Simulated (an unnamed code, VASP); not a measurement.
## AlGa24H9C3N24: VASP beside the unnamed code

```xyz
61
Lattice="9.5670 0.0000 0.0000 0.0000 10.3700 0.0000 0.0000 0.0000 19.1823" Properties=species:S:1:pos:R:3 pbc="T T T"
Ga    1.5945    0.0000    2.5000
Ga    0.0000    2.5925    3.4206
Ga    0.0038    0.0404    5.4046
Ga    1.6052    2.7759    6.0000
Ga    1.5945    5.1850    2.5000
Ga    0.0000    7.7775    3.4206
Ga    0.0004    5.2081    5.4058
Ga    1.5973    7.9441    5.9419
Ga    4.7835    0.0000    2.5000
Ga    3.1890    2.5925    3.4206
Ga    3.1846    0.0412    5.3453
Ga    4.7811    2.7888    5.9714
Ga    4.7835    5.1850    2.5000
Ga    3.1890    7.7775    3.4206
Ga    3.1888    5.2394    5.3965
Ga    4.7754    7.8678    6.2400
Ga    7.9725    0.0000    2.5000
Ga    6.3780    2.5925    3.4206
Ga    6.3889    0.0405    5.3473
Ga    7.9655    2.7768    5.9955
Ga    7.9725    5.1850    2.5000
Ga    6.3780    7.7775    3.4206
Ga    6.3763    5.2393    5.3997
Ga    7.9655    7.9434    5.9440
N     1.5945    1.9547    2.5000
N     0.0000    4.5472    3.4206
N     0.0018    1.9661    5.4053
N     1.6008    4.5932    6.1872
N     1.5945    7.1397    2.5000
N     0.0000    9.7322    3.4206
N    -0.0018    7.1347    5.3789
N     1.6078    9.7572    6.1547
N     4.7835    1.9547    2.5000
N     3.1890    4.5472    3.4206
N     3.1909    1.9674    5.3615
N     4.7821    4.5999    6.1821
N     4.7835    7.1397    2.5000
N     3.1890    9.7322    3.4206
N     3.2131    7.1720    5.3735
N     4.7879    9.8293    6.2481
N     7.9725    1.9547    2.5000
N     6.3780    4.5472    3.4206
N     6.3757    1.9671    5.3727
N     7.9664    4.5934    6.1867
N     7.9725    7.1397    2.5000
N     6.3780    9.7322    3.4206
N     6.3463    7.1724    5.3851
N     7.9674    9.7563    6.1471
Al    4.7844   10.4122    8.1300
C     6.4628   11.2801    8.7355
C     3.1661   11.4466    8.6506
C     4.7041    8.2774    8.5045
H     7.3736   10.8356    8.3121
H     6.4656   12.3601    8.5039
H     6.5315   11.2177    9.8335
H     2.2464   11.0945    8.1607
H     3.0145   11.3651    9.7391
H     3.2856   12.5271    8.4567
H     3.7361    8.4712    8.0350
H     5.7086    8.4217    8.0973
H     4.6614    7.5878    9.3435
```

Alike in both runs: task single point; functional PBE; dispersion D3(BJ); k mesh 1 × 1 × 1; occupations gaussian, width 0.4 eV; no spin polarisation.

|  | VASP | unnamed code |
| --- | --- | --- |
| version | VASP 6.6.1 | unnamed code |
| potentials or method | VASP PAW PBE potentials, release 64 (Ga_d, N, Al, C, H) | scalar-relativistic, plane waves, PAW |
| plane-wave cutoff (eV) | 520 | 420 |
| valence electrons in the cell | 456 | 456 |

VASP gave:

```
rms of the force components (eV/Å) : 0.564
```

Task: What did the unnamed code give for the same quantities?

Result: rms of the force components (eV/Å): 0.565.

Cost of the runs:

- unnamed code: 2.6 s of wall time on 1 NVIDIA H100 GPU, with 4 threads of an AMD EPYC 7R13 (Zen 3).

Each time is that of a single run on a shared host, so it is rough. A run may also have computed things that aren't shown. The unnamed code was a development build.
